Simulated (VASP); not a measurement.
# Be (P4_2/mnm) in VASP: further runs

Runs on Be. Level: PBE. Tasks: single point.

Program: VASP 6.6.1. These are calculated values, not measurements. Logs are shortened: lines on timing, memory, paths and dates and some standing lists are left out, and cuts for length are marked.

## 1. The cell of the first run

It takes space group P4_2/mnm (No. 136, tetragonal). Conventional cell: a = 3.747 Å, b = 3.747 Å, c = 2.236 Å, α = 90.00°, β = 90.00°, γ = 90.00°. Be (site symmetry m2m) has 13 Be at 2.15 to 2.70 Å within 2.8 Å.

## 2. Single point, PBE (zz strain of -2 %)

Contents of INCAR:

```
SYSTEM = Be
  ALGO = Normal
  EDIFF = 1E-6
  ENCUT = 600
  GGA = PE
  GGA_COMPAT = .False.
  ISIF = 2
  ISMEAR = -1
  LASPH = .True.
  LCHARG = .True.
  LELF = .True.
  LREAL = .False.
  LVHAR = .True.
  LWAVE = .False.
  NBANDS = 12
  NELM = 120
  PREC = Accurate
  SIGMA = 0.05
```

Contents of KPOINTS:

```
k-points
0
Gamma
  9 9 14
  0 0 0
```

Contents of POSCAR:

```
Be
1.0
    3.7468140000      0.0000000000      0.0000000000
    0.0000000000      3.7468140000      0.0000000000
    0.0000000000      0.0000000000      2.2356544000
Be
4
Direct
    0.2974080000      0.2974080000      0.0000000000
    0.7025920000      0.7025920000      0.0000000000
    0.2025920000      0.7974080000      0.5000000000
    0.7974080000      0.2025920000      0.5000000000
```

Potentials or basis: VASP PAW PBE potentials, release 64 (Be).

Run with:

```console
> cat potpaw_PBE.64/Be/POTCAR > POTCAR
> mpirun -np 1 vasp_std > vasp.out
```

OUTCAR:

```text
SYSTEM = Be
   EDIFF = 1E-6
   ENCUT = 600
   GGA = PE
   ISIF = 2
   ISMEAR = -1
   LASPH = .True.
   LREAL = .False.
   NELM = 120
   PREC = Accurate

 ion  position               nearest neighbor table
   1  0.297  0.297  0.000-   2 2.15   3 2.21   4 2.21   3 2.21   4 2.21   3 2.21   3 2.21   4 2.21
                             4 2.21
   2  0.703  0.703  0.000-   1 2.15   3 2.21   4 2.21   3 2.21   4 2.21   4 2.21   4 2.21   3 2.21
                             3 2.21
   3  0.203  0.797  0.500-   4 2.15   2 2.21   1 2.21   1 2.21   2 2.21   1 2.21   1 2.21   2 2.21
                             2 2.21
   4  0.797  0.203  0.500-   3 2.15   2 2.21   1 2.21   1 2.21   2 2.21   2 2.21   2 2.21   1 2.21
                             1 2.21

  LATTYP: Found a simple tetragonal cell.
 ALAT       =     3.7468140000
 C/A-ratio  =     0.5966814472

  Lattice vectors:

 A1 = (   3.7468140000,   0.0000000000,   0.0000000000)
 A2 = (   0.0000000000,   3.7468140000,   0.0000000000)
 A3 = (   0.0000000000,   0.0000000000,   2.2356544000)

Analysis of symmetry for initial positions (statically):
=====================================================================
 Subroutine PRICEL returns:
 Original cell was already a primitive cell.

 Routine SETGRP: Setting up the symmetry group for a
 simple tetragonal supercell.

 Subroutine GETGRP returns: Found 16 space group operations
 (whereof  8 operations were pure point group operations)
 out of a pool of 16 trial point group operations.

The static configuration has the point symmetry D_2h.
 The point group associated with its full space group is D_4h.

Analysis of symmetry for dynamics (positions and initial velocities):
=====================================================================
 Subroutine PRICEL returns:
 Original cell was already a primitive cell.

 Routine SETGRP: Setting up the symmetry group for a
 simple tetragonal supercell.

 Subroutine GETGRP returns: Found 16 space group operations
 (whereof  8 operations were pure point group operations)
 out of a pool of 16 trial point group operations.

The dynamic configuration has the point symmetry D_2h.
 The point group associated with its full space group is D_4h.

 Subroutine INISYM returns: Found 16 space group operations
 (whereof  8 operations are pure point group operations),
 and found     1 'primitive' translations

----------------------------------------------------------------------------------------

                                     Primitive cell

  volume of cell :      31.3855

  direct lattice vectors                    reciprocal lattice vectors
     3.746814000  0.000000000  0.000000000     0.266893419  0.000000000  0.000000000
     0.000000000  3.746814000  0.000000000     0.000000000  0.266893419  0.000000000
     0.000000000  0.000000000  2.235654400     0.000000000  0.000000000  0.447296326

  length of vectors
     3.746814000  3.746814000  2.235654400     0.266893419  0.266893419  0.447296326

  position of ions in fractional coordinates (direct lattice)
     0.297408000  0.297408000  0.000000000
     0.702592000  0.702592000  0.000000000
     0.202592000  0.797408000  0.500000000
     0.797408000  0.202592000  0.500000000

  ion indices of the primitive-cell ions
   primitive index   ion index
                 1           1
                 2           2
                 3           3
                 4           4

----------------------------------------------------------------------------------------

 KPOINTS: k-points

Automatic generation of k-mesh.
 Grid dimensions read from file:
 generate k-points for:    9    9   14

 Generating k-lattice:

  Cartesian coordinates                     Fractional coordinates (reciprocal lattice)
     0.029654824  0.000000000  0.000000000     0.111111111  0.000000000  0.000000000
     0.000000000  0.029654824  0.000000000     0.000000000  0.111111111  0.000000000
     0.000000000  0.000000000  0.031949738     0.000000000  0.000000000  0.071428571

  Length of vectors
     0.029654824  0.029654824  0.031949738

  Shift w.r.t. Gamma in fractional coordinates (k-lattice)
     0.000000000  0.000000000  0.000000000

 Subroutine IBZKPT returns following result:
 ===========================================

 Found    120 irreducible k-points:

 Following reciprocal coordinates:
            Coordinates               Weight
  0.000000  0.000000  0.000000      1.000000
  0.111111  0.000000  0.000000      4.000000
  0.222222  0.000000  0.000000      4.000000
  0.333333  0.000000  0.000000      4.000000
  0.444444  0.000000  0.000000      4.000000
  0.111111  0.111111  0.000000      4.000000
[... 16 lines left out ...]
  0.333333  0.111111  0.071429     16.000000
  0.444444  0.111111  0.071429     16.000000
 [... further k-points ...]
   k-points           NKPTS =    120   k-points in BZ     NKDIM =    120   number of bands    NBANDS=     12
   number of dos      NEDOS =    301   number of ions     NIONS =      4
   total plane-waves  NPLWV =  16200
   dimension x,y,z NGX =    30 NGY =   30 NGZ =   18
   dimension x,y,z NGXF=    60 NGYF=   60 NGZF=   36
   ions per type =               4
   NGX,Y,Z   is equivalent  to a cutoff of  13.31, 13.31, 13.39 a.u.
   NGXF,Y,Z  is equivalent  to a cutoff of  26.62, 26.62, 26.77 a.u.
 SYSTEM =  Be
   PREC   = accura    normal or accurate (medium, high low for compatibility)
   ISTART =      0    job   : 0-new  1-cont  2-samecut
   ICHARG =      2    charge: 1-file 2-atom 10-const
   ISPIN  =      1    spin polarized calculation?
   LNONCOLLINEAR =      F non collinear calculations
   LSORBIT =      F    spin-orbit coupling
   LASPH  =      T    aspherical Exc in radial PAW
   ENCUT  =  600.0 eV  44.10 Ry    6.64 a.u.   7.48  7.48  4.47*2*pi/ulx,y,z
   NELM   =    120;   NELMIN=  2; NELMDL= -5     # of ELM steps
   EDIFF  = 0.1E-05   stopping-criterion for ELM
   LREAL  =      F    real-space projection
   EDIFFG = 0.1E-04   stopping-criterion for IOM
   NSW    =      0    number of steps for IOM
   IBRION =     -1    ionic relax: 0-MD 1-quasi-New 2-CG
   NFREE  =      0    steps in history (QN), initial steepest desc. (CG)
   ISIF   =      2    stress and relaxation
   ISYM   =      2    0-nonsym 1-usesym 2-fastsym
   POTIM  = 0.5000    time-step for ionic-motion
   TEBEG  =    0.0;   TEEND  =   0.0 temperature during run
   PSTRESS=    0.0 pullay stress
   NELECT =       8.0000    total number of electrons
   NUPDOWN=      -1.0000    fix difference up-down
   EMIN   =  10.00;   EMAX   =-10.00  energy-range for DOS
   EFERMI =   0.00;   METHOD = LEGACY
   ISMEAR =    -1;   SIGMA  =   0.05  broadening in eV -4-tet -1-fermi 0-gaus
   EFERMI_NEDOS =   21; number of points for ismear=-14 and -15
   IALGO  =     38    algorithm
   IMIX   =      4    mixing-type and parameters
     AMIX     =   0.40;   BMIX     =  1.00
     AMIX_MAG =   1.60;   BMIX_MAG =  1.00
  volume/ion in A,a.u.               =       7.85        52.95
  Fermi-wavevector in a.u.,A,eV,Ry     =   1.037995  1.961526 14.659369  1.077433
  Thomas-Fermi vector in A             =   2.172458
   LORBIT       =      0    0 simple, 1 ext, 2 COOP (PROOUT), +10 PAW based schemes
   GGA     = PE    functional components
   LHFCALC =     F    Hartree Fock is set to
   AEXX    =    0.0000 exact exchange contribution
   IVDW    =     0    specifies the selected vdW correction
   LEPSILON=     F    determine dielectric tensor
   LRPA    =     F    only Hartree local field effects (RPA)
 non-spin polarized calculation
  energy-cutoff  :      600.00
  volume of cell :       31.39
 maximum number of plane-waves:      1073
 NGX is ok and might be reduce to    30

 number of electron       8.0000000 magnetization

 Free energy of the ion-electron system (eV)
  ---------------------------------------------------
  ext. energy  EPLUGINS =         0.00000000
  ---------------------------------------------------
  free energy    TOTEN  =       -14.84805655 eV

  energy without entropy =      -14.84389002  energy(sigma->0) =      -14.84597328

 E-fermi :   6.9381     XC(G=0): -10.6285

 val. band max:        6.9349108362   @ k =   0.1111   0.1111   0.0714
 cond. band min:       6.9573068055   @ k =   0.1111   0.0000   0.2857
 fundamental gap:      0.0223959693
 Fermi energy:         6.9381248729

 k-point     1 :       0.0000    0.0000    0.0000
  band No.  band energies     occupation
      1      -4.3050      2.00000
      2       1.8326      2.00000
      3       2.4129      2.00000
      4       5.8123      2.00000
      5       5.8123      2.00000
      6      11.6515      0.00000
      7      11.6515      0.00000
      8      14.2513      0.00000
      9      16.9814      0.00000
     10      17.4994      0.00000
     11      23.7581      0.00000
     12      23.7581      0.00000

 k-point     2 :       0.1111    0.0000    0.0000
  band No.  band energies     occupation
      1      -4.2081      2.00000
      2       1.4268      2.00000
      3       2.2934      2.00000
      4       5.7787      2.00000
      5       6.5327      1.99940
      6      10.7226      0.00000
      7      11.5454      0.00000
      8      15.4456      0.00000
      9      17.0995      0.00000
     10      17.9768      0.00000
     11      23.2764      0.00000
     12      23.8571      0.00000

 k-point     3 :       0.2222    0.0000    0.0000
  band No.  band energies     occupation
      1      -3.9174      2.00000
      2       0.3113      2.00000
      3       2.5533      2.00000
      4       5.6271      2.00000
      5       7.7657      0.00000
      6       9.4479      0.00000
      7      11.5990      0.00000
      8      17.4521      0.00000
      9      17.5008      0.00000
     10      19.2293      0.00000
     11      22.2006      0.00000
     12      23.0746      0.00000
[... 286 lines left out ...]
 k-point    23 :       0.3333    0.1111    0.0714
  band No.  band energies     occupation
      1      -3.2224      2.00000
      2      -0.6361      2.00000
      3       2.5619      2.00000
      4       5.0019      2.00000
      5       8.5877      0.00000
      6       9.8040      0.00000
      7      12.7252      0.00000
      8      16.7250      0.00000
      9      18.8733      0.00000
     10      19.9378      0.00000
     11      21.0415      0.00000
     12      22.5712      0.00000

 k-point    24 :       0.4444    0.1111    0.0714
  band No.  band energies     occupation
      1      -2.5442      2.00000
      2      -1.6776      2.00000
      3       3.2581      2.00000
      4       4.1000      2.00000
      5       8.9621      0.00000
      6       9.4110      0.00000
      7      14.7342      0.00000
      8      17.1481      0.00000
      9      17.8610      0.00000
     10      18.9051      0.00000
     11      21.8830      0.00000
     12      23.1668      0.00000

 [... further k-points ...]
[... 5 lines left out ...]
  --------------------------------------------------------------------------------------
  -------------------------------------------------------------------------------------
  Total        0.4216911      0.4216911      0.8350516      0.0000000      0.0000000      0.0000000
  in kB       21.5266336     21.5266336     42.6279998      0.0000000      0.0000000      0.0000000
  external PRESSURE =      28.5604224 kB  Pullay stress =       0.0000000 kB

 VOLUME and BASIS-vectors are now :
 -----------------------------------------------------------------------------
  energy-cutoff  :      600.00
  volume of cell :       31.39
      direct lattice vectors                 reciprocal lattice vectors
     3.746814000  0.000000000  0.000000000     0.266893419  0.000000000  0.000000000
     0.000000000  3.746814000  0.000000000     0.000000000  0.266893419  0.000000000
     0.000000000  0.000000000  2.235654400     0.000000000  0.000000000  0.447296326

 POSITION                                       TOTAL-FORCE (eV/Angst)
 -----------------------------------------------------------------------------------
      1.11433      1.11433      0.00000         0.054247      0.054247     -0.000000
      2.63248      2.63248      0.00000        -0.054247     -0.054247      0.000000
      0.75907      2.98774      1.11783        -0.054247      0.054247      0.000000
      2.98774      0.75907      1.11783         0.054247     -0.054247      0.000000
 -----------------------------------------------------------------------------------
    total drift:                                0.000000      0.000000      0.000000

  FREE ENERGIE OF THE ION-ELECTRON SYSTEM (eV)
  ---------------------------------------------------
  free  energy   TOTEN  =       -14.8480565457 eV

  energy  without entropy=      -14.8438900226  energy(sigma->0) =      -14.84597328
```

Run time: 38 s. Hardware: 1 thread of AMD EPYC 7R43 (Zen 3), shared host; peak memory 0.13 GiB.

Results:

| Quantity | Value |
| --- | --- |
| Free energy | -14.8481 eV |
| Pressure | 2.9 GPa |
| Largest force | 0.077 eV/Å |
| Band gap on the k mesh | zero (bands 4 and 5 overlap by 2.10 eV) |

Forces in eV/Å, atoms in the order of the input:
```
Be   0.054  0.054  0.000
Be  -0.054 -0.054  0.000
Be  -0.054  0.054  0.000
Be   0.054 -0.054  0.000
```

Levels at points of the mesh, in eV from the Fermi level:
```tsv
k point	band 2	band 3	band 4	band 5	band 6	band 7
(0.00, 0.00, 0.00)	-5.11	-4.53	-1.13	-1.13	4.71	4.71
(0.00, 0.00, 0.50)	-5.71	0.98	0.98	1.97	1.97	2.77
```

Caveat: the cell differs from its parent crystal (zz strain of -2 %).

## 3. Single point, PBE (zz strain of +3 %)

Contents of INCAR:

```
SYSTEM = Be
  PREC = Accurate
  ENCUT = 600
  EDIFF = 1E-6
  ISMEAR = -1
  SIGMA = 0.05
  LREAL = .False.
  LASPH = .True.
  NELM = 120
  ALGO = Normal
  ISIF = 2
  LWAVE = .False.
  LCHARG = .False.
  GGA = PE
  NBANDS = 12
  GGA_COMPAT = .False.
```

Contents of KPOINTS:

```
regular mesh
0
Gamma
  9 9 14
  0 0 0
```

POSCAR: that of step 2 with these lines changed.

```diff
@@ -4,3 +4,3 @@
     0.0000000000      3.7468140000      0.0000000000
-    0.0000000000      0.0000000000      2.2356544000
+    0.0000000000      0.0000000000      2.3497184000
 Be
```

Potentials or basis: VASP PAW PBE potentials, release 64 (Be).

Run with:

```console
> cat potpaw_PBE.64/Be/POTCAR > POTCAR
> mpirun -np 1 vasp_std > vasp.out
```

It took 39 s on 1 thread of AMD EPYC 7R43 (Zen 3), shared host; peak memory 0.14 GiB.

Results (log left out):

```yaml
Free_energy: -14.8297 eV
Pressure: -3.4 GPa
Largest_force: 0.093 eV/Å
Band_gap_on_the_k_mesh: zero (bands 4 and 5 overlap by 1.94 eV)
```

Forces in eV/Å, atoms in the order of the input:
```
Be  -0.065 -0.065  0.000
Be   0.065  0.065  0.000
Be   0.065 -0.065  0.000
Be  -0.065  0.065  0.000
```

Stress tensor (GPa, compression positive):
```
-1.31  0.00  0.00
 0.00 -1.31  0.00
 0.00  0.00 -7.51
```

Levels at points of the mesh, in eV from the Fermi level:
```csv
k point,band 1,band 2,band 3,band 4,band 5,band 6,band 7,band 8,band 9
"(0.00, 0.00, 0.00)",-10.98,-4.71,-4.14,-0.82,-0.82,5.07,5.07,7.55,8.13
"(0.00, 0.00, 0.50)",-5.88,-5.88,1.12,1.12,1.66,1.66,2.46,2.46,7.24
```

Caveat: the cell differs from its parent crystal (zz strain of +3 %); the stress differs along the axes, from -8 to -1 GPa.

The gap in the log of VASP goes by the Fermi energy; the results here count the filled bands.